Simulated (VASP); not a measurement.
CClH3, 5 atoms in the cell. The cell holds a molecule in a box, 5 atoms: a = 12.767 Å, b = 13.267 Å, c = 13.767 Å, α = 90.00°, β = 90.00°, γ = 90.00°. 

- Program: VASP 6.6.1
- Task: single point
- Functional: PBEsol
- Potentials or basis: VASP PAW PBE potentials, release 64 (C, Cl, H)
- Cutoff: 520 eV
- k mesh: 1 × 1 × 1
- Occupations: gaussian, width 0.005 eV
- Spin: no spin polarisation
- Dipole correction: no
- Further INCAR settings: ALGO = Normal; EDIFF = 1e-06; NBANDS = 15; NELMDL = -8

Potentials or basis: VASP PAW PBE potentials, release 64 (C, Cl, H).

Command:

```bash
$ cat potpaw_PBE.64/C/POTCAR potpaw_PBE.64/Cl/POTCAR potpaw_PBE.64/H/POTCAR > POTCAR
$ mpirun -np 1 vasp_gam > vasp.out
```

Hardware: 1 thread of Intel Xeon 8481C (shared host).

**Question.** How long does it take, and how much memory?

**Answer.** Run time: 4.9 min on 1 thread of Intel Xeon 8481C, on a shared host, peak memory 1.7 GiB. Counts: scf iterations 27, k points 1.
